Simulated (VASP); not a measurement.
Input of a VASP 6.6.1 run:

The input INCAR:

```
SYSTEM = BaTiO3
  PREC = Accurate
  ENCUT = 600
  EDIFF = 1E-6
  ISMEAR = 0
  SIGMA = 0.1
  LREAL = .FALSE.
  LASPH = .TRUE.
  NELM = 120
  ALGO = Normal
  ISIF = 2
  LWAVE = .FALSE.
  LCHARG = .FALSE.
  GGA = PE
  IVDW = 12
  NBANDS = 28
  GGA_COMPAT = .FALSE.
```

The input KPOINTS:

```
Automatic mesh
0
G
  4 4 4
  0 0 0
```

The input POSCAR:

```
BaTiO3
1.0
    3.9900000000      0.0000000000      0.0000000000
    0.0000000000      3.9900000000      0.0000000000
    0.0000000000      0.0000000000      3.9900000000
Ba Ti O
1 1 3
Direct
    0.0000000000      0.0000000000      0.0000000000
    0.5000000000      0.5000000000      0.5000000000
    0.5000000000      0.5000000000      0.0000000000
    0.0000000000      0.5000000000      0.5000000000
    0.5000000000      0.0000000000      0.5000000000
```

Potentials or basis: VASP PAW PBE potentials, release 64 (Ba_sv, Ti_sv, O).

The run is started by

```bash
$ cat potpaw_PBE.64/Ba_sv/POTCAR potpaw_PBE.64/Ti_sv/POTCAR potpaw_PBE.64/O/POTCAR > POTCAR
$ mpirun -np 1 vasp_std > vasp.out
```

Predict the pressure.

2.0 GPa.

Predict the band gap on the k mesh.

1.75 eV (least direct gap 1.88 eV).

Predict the dispersion energy per atom.

-0.267 eV.

Caveat: spin-orbit coupling is left out, which moves the levels of the heavy elements. A k mesh can miss the band edges.

The PBE+D3(BJ) single point behind this (5 atoms in its input) took 35 s (wall time) on one MPI rank of Intel Xeon 8481C. The host was shared, so the time is rough.
